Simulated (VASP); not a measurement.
Set up this calculation in VASP 6.6.1, as the native input.

| Quantity | Value |
| --- | --- |
| Task | single point |
| Functional | RPBE |
| Potentials or basis | VASP PAW PBE potentials, release 64 (Eu) |
| Cutoff | 520 eV |
| k mesh | 4 × 4 × 4, shifted |
| Occupations | gaussian, width 0.01 eV |
| Spin | collinear spin, ferromagnetic start |
| Starting moments | [7.0] μB |
| Dipole correction | no |
| k mesh for the DOS | 6 × 6 × 6 |
| Occupations for the DOS | tetrahedron |
| Further INCAR settings | ALGO = Normal; EDIFF = 1e-06; NBANDS = 18 |

Crystal: Eu.

```
Eu
1.0
    -2.30300    2.30300    2.30300
     2.30300   -2.30300    2.30300
     2.30300    2.30300   -2.30300
Eu
1
Cartesian
  0.0000 0.0000 0.0000
```

The input as run:

POSCAR

```
Eu
1.0
   -2.3030000000      2.3030000000      2.3030000000
    2.3030000000     -2.3030000000      2.3030000000
    2.3030000000      2.3030000000     -2.3030000000
Eu
1
Direct
    0.0000000000      0.0000000000      0.0000000000
```

INCAR.step1

```
SYSTEM = Eu
PREC = Accurate ; ENCUT = 520
EDIFF = 1E-6 ; ISMEAR = 0
SIGMA = 0.01 ; LREAL = .FALSE.
LASPH = .TRUE. ; NELM = 200
ALGO = Normal ; ISIF = 2
LWAVE = .FALSE. ; LCHARG = .TRUE.
ISPIN = 2 ; MAGMOM = 7
LMAXMIX = 6 ; GGA = RP
NBANDS = 18 ; GGA_COMPAT = .FALSE.
NEDOS = 2001 ; LORBIT = 11
```

KPOINTS.step1

```
Automatic mesh
0
Gamma
  4 4 4
  0.5 0.5 0.5
```

INCAR.step2

```
SYSTEM = Eu
PREC = Accurate ; ENCUT = 520
EDIFF = 1E-6 ; ISMEAR = -5
SIGMA = 0.01 ; LREAL = .FALSE.
LASPH = .TRUE. ; NELM = 200
ALGO = Normal ; ISIF = 2
LWAVE = .FALSE. ; LCHARG = .FALSE.
ISPIN = 2 ; MAGMOM = 7
LORBIT = 11 ; LMAXMIX = 6
GGA = RP ; NBANDS = 18
NEDOS = 1001 ; ICHARG = 11
GGA_COMPAT = .FALSE.
```

KPOINTS.step2

```
Automatic mesh
0
G
  6 6 6
  0 0 0
```

Potentials or basis: VASP PAW PBE potentials, release 64 (Eu).

Run with:

```console
$ cat potpaw_PBE.64/Eu/POTCAR > POTCAR
$ cp INCAR.step1 INCAR
$ cp KPOINTS.step1 KPOINTS
$ mpirun -np 1 vasp_std > vasp.out
$ cp INCAR.step2 INCAR
$ cp KPOINTS.step2 KPOINTS
$ mpirun -np 1 vasp_std > vasp.out
```

It gave:

```json
{
 "Net moment": "7.44 μB per cell",
 "Site moments": "Eu +6.68 μB",
 "Valence electrons inside the program's atomic spheres": "Eu 14.73"
}
```

Caveat: the k points lie up to 0.48 Å⁻¹ apart.

Run time: 62 s on 1 thread of Intel Xeon 8481C, with other jobs on the host, peak memory 0.19 GiB.
